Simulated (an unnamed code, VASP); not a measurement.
One calculation of K, two programs

INCAR

```
SYSTEM = K
PREC     = Accurate       ! precision mode
ENCUT    = 520            ! plane-wave cutoff, eV
EDIFF    = 1E-6           ! SCF threshold, eV
ISMEAR   = 0              ! smearing method
SIGMA    = 0.1            ! smearing width, eV
LREAL    = .False.        ! projectors in reciprocal space
LASPH    = .True.         ! aspherical terms in the spheres
NELM     = 80             ! most SCF steps
ALGO     = Fast           ! electronic algorithm
ISIF     = 2              ! what is computed and relaxed
LWAVE    = .False.        ! write WAVECAR
LCHARG   = .False.        ! write CHGCAR
GGA      = PE             ! functional
NBANDS   = 16             ! bands
```

Contents of KPOINTS:

```
regular mesh
0
Gamma
  4 4 2
  0 0 0
```

POSCAR

```
K
1.0
    2.2392732628     -3.9894792690      0.0811608488
    2.5371656866      4.1689062476     -0.0135098178
    0.1083848134     -0.0913561389      7.8755096123
K
2
Direct
    0.8206130200      0.1793869800      0.2500000000
    0.1793869800      0.8206130200      0.7500000000
```

Input for the unnamed code:

```yaml
crystal:
  lattice:
    - [2.2392732628, -3.989479269, 0.0811608488]
    - [2.5371656866, 4.1689062476, -0.0135098178]
    - [0.1083848134, -0.0913561389, 7.8755096123]
  atoms:
    - { symbol: K, position: [0.82061302, 0.17938698, 0.25] }
    - { symbol: K, position: [0.17938698, 0.82061302, 0.75] }
basis:
  ecutwfc: 420
kpoints:
  mp_grid: { grid: [4, 4, 2] }
hamiltonian:
  xc: pbe
scf:
  occupations: { method: gaussian, width: 0.1 }
output:
  forces: true
  stress: true
  eigenvalues: true
  populations: true
```

Alike in both runs: task single point; functional PBE; k mesh 4 × 4 × 2; occupations gaussian, width 0.1 eV; no spin polarisation.

|  | VASP | unnamed code |
| --- | --- | --- |
| version | VASP 6.6.1 | unnamed code |
| potentials or method | VASP PAW PBE potentials, release 64 (K_sv), cutoff 520 eV | scalar-relativistic, plane waves, PAW |
| valence electrons in the cell | 18 | 18 |

|  | VASP | unnamed code | unnamed code less VASP |
| --- | --- | --- | --- |
| gap on the k mesh at the Fermi level (eV) | none | none | - |
| pressure (GPa) | -0.1 | -0.1 | +0.01 |
| traceless stress, the component that is largest in VASP (GPa) | -0.42 | -0.42 | 0.000 |
| rms of the force components (eV/Å) | 0.009 | 0.009 | +0.0002 |

Atom by atom the forces differ by 0.000 eV/Å (rms over components). A gap of «none» marks a metal or a gap that the smearing closes.

The k mesh is coarse, so the values compare programs but aren't converged.

How long it took:

- unnamed code: 5.1 s of wall time on 1 thread (processor not recorded), started by `dft run input.yaml --threads 1 --pin off --max-ram 1331MiB --backend cpu --events-out ev --progress --plain --runs-dir out`.

Each run was timed once on a host shared with other jobs, which can slow it. A time includes anything else that the run computed. The unnamed code was a development build. These times show the scale of the cost.
